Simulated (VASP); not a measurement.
Here is a VASP 6.6.1 calculation.

The input INCAR:

```
SYSTEM = TiO
ALGO     = Normal         ! electronic algorithm
EDIFF    = 1E-6           ! SCF threshold, eV
ENCUT    = 600            ! plane-wave cutoff, eV
GGA_COMPAT= .False.      
ISIF     = 2              ! what is computed and relaxed
ISMEAR   = -1             ! smearing method
LASPH    = .True.         ! aspherical terms in the spheres
LCHARG   = .False.        ! write CHGCAR
LDAU     = .True.         ! DFT+U
LDAUJ    = 0 0          
LDAUL    = 2 -1           ! shell
LDAUPRINT= 1            
LDAUTYPE = 2            
LDAUU    = 5 0            ! U, eV
LMAXMIX  = 4              ! l up to which the mixer works
LREAL    = .False.        ! projectors in reciprocal space
LWAVE    = .False.        ! write WAVECAR
NBANDS   = 16             ! bands
NELM     = 200            ! most SCF steps
PREC     = Accurate       ! precision mode
SIGMA    = 0.05           ! smearing width, eV
```

The input KPOINTS:

```
k-points
0
Gamma
  9 9 9
  0 0 0
```

The input POSCAR:

```
TiO
1.0
    0.0000000000      2.4692916300      2.4692916300
    2.4692916300      0.0000000000      2.4692916300
    2.4692916300      2.4692916300      0.0000000000
Ti O
1 1
Direct
    0.0000000000      0.0000000000      0.0000000000
    0.2500000000      0.2500000000      0.2500000000
```

Potentials or basis: VASP PAW LDA potentials, release 64 (Ti_sv, O).

Command:

```console
$ cat potpaw_LDA.64/Ti_sv/POTCAR potpaw_LDA.64/O/POTCAR > POTCAR
$ mpirun -np 1 vasp_std > vasp.out
```

**Question.** Predict the pressure.

**Answer.** -24.0 GPa.

**Question.** Predict the band gap on the k mesh.

**Answer.** Zero (bands 9 and 10 overlap by 0.08 eV).

Eigenvalues of the final occupation matrices:
```csv
site,spin,trace,eigenvalues
site 1 d,1,0.82,0.06 0.06 0.23 0.23 0.23
site 1 d,2,0.82,0.06 0.06 0.23 0.23 0.23
```

Caveat: the cell stands under tension; U without spin polarisation on a metal has little footing.

The LDA+U single point behind this (2 atoms in its input) took 22 s on one MPI rank of Intel Xeon (Emerald Rapids). The host was shared, so the time is rough.
